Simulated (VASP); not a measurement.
## SiCl: relaxation of cell and atoms with PBE

SiCl:

```
CELL_PARAMETERS angstrom
0.00000 2.86349 2.86349
2.86349 0.00000 2.86349
2.86349 2.86349 0.00000
ATOMIC_POSITIONS crystal
Si 0.00000 0.00000 0.00000
Cl 0.50000 0.50000 0.50000
```

The cell was generated, and may not be a known phase.

```
Program                : VASP 6.6.1
Task                   : relaxation of cell and atoms
Functional             : PBE
Potentials or basis    : VASP PAW PBE potentials, release 64 (Si, Cl)
Cutoff                 : 500 eV
k mesh                 : 16 × 16 × 16
Occupations            : gaussian, width 0.1 eV
Spin                   : no spin polarisation
Dipole correction      : no
Further INCAR settings : ALGO = Normal; EDIFF = 1e-07; IBRION = 2; EDIFFG = -0.01; NSW = 100; ISIF = 3
```

| Property | Result |
| --- | --- |
| Relaxed volume | 23.42 Å³/atom |
| Relaxed cell | a = 4.046 Å, b = 4.046 Å, c = 4.046 Å, α = 60.00°, β = 60.00°, γ = 60.00° |
| Space group after relaxing (to 0.1 Å) | Fm-3m (No. 225) |
| Energy gained by relaxing | 0.0 meV/atom |
| Ionic steps | 2 |
| Pressure after relaxing | 0.0 GPa |
| Band gap on the k mesh | zero (an odd number of electrons rules out a gap without spin polarisation) |

Final structure:
```
Si Cl
1.0
     0.00000    2.86101    2.86101
     2.86101    0.00000    2.86101
     2.86101    2.86101    0.00000
Si Cl
1 1
Direct
  0.00000 0.00000 0.00000
  0.50000 0.50000 0.50000
```

Levels at points of the mesh, in eV from the Fermi level:
```tsv
k point	band 3	band 4	band 5	band 6	band 7	band 8
(0.00, 0.00, 0.00)	-4.95	-4.95	-4.95	2.35	2.35	2.35
(0.50, 0.00, 0.00)	-5.00	-5.00	-2.33	-1.39	0.14	0.14
(0.50, 0.50, 0.00)	-6.99	-5.86	-5.86	2.40	2.41	2.55
```

Run time: 67 s on 1 thread of Intel Xeon 8481C, with other jobs on the host, peak memory 0.21 GiB.

Caveat: an odd number of electrons without spin polarisation forces a metal; a magnetic or distorted state may lie lower.
